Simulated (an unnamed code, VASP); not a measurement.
## TiO2: VASP beside the unnamed code

```
Ti O
1.0
    -1.81340    1.81340    4.88879
     1.81340   -1.81340    4.88879
     1.81340    1.81340   -4.88879
Ti O
2 4
Direct
  0.00000 0.00000 0.00000
  0.75000 0.25000 0.50000
  0.20527 0.20527 0.00000
  0.95527 0.45527 0.50000
  0.54473 0.04473 0.50000
  0.79473 0.79473 0.00000
```

Alike in both runs: task single point; functional PBE; k mesh 8 × 8 × 8; occupations gaussian, width 0.05 eV; no spin polarisation; Hubbard terms Ti d U = 4.0 eV.

|  | VASP | unnamed code |
| --- | --- | --- |
| version | VASP 6.6.1 | unnamed code |
| potentials or method | VASP PAW PBE potentials, release 64 (Ti_sv, O) | scalar-relativistic, plane waves, PAW |
| plane-wave cutoff (eV) | 600 | 520 |
| valence electrons in the cell | 48 | 48 |

VASP gave:

- gap on the k mesh at the Fermi level (eV): 3.04
- least direct gap on the mesh (eV): 3.37
- rms of the force components (eV/Å): 0.060

Question: Estimate the unnamed code's values.

Answer: gap on the k mesh at the Fermi level (eV): 2.97; least direct gap on the mesh (eV): 3.30; rms of the force components (eV/Å): 0.106.

The programs project onto different local orbitals, so the same U acts differently, and such runs can settle in different states. Atom by atom the forces differ by 0.046 eV/Å (rms over components).

Cost of the runs:

- unnamed code: 18 s of wall time on 2 threads of an Intel Xeon at 2.5 GHz (Skylake/Cascade Lake), started by `dft run input.yaml --threads 2 --pin off --max-ram 4096MiB --backend cpu --events-out ev --progress --plain --runs-dir out`.

Each run was timed once on a host shared with other jobs, which can slow it. A time includes anything else that the run computed. The unnamed code was a development build. These times show the scale of the cost.
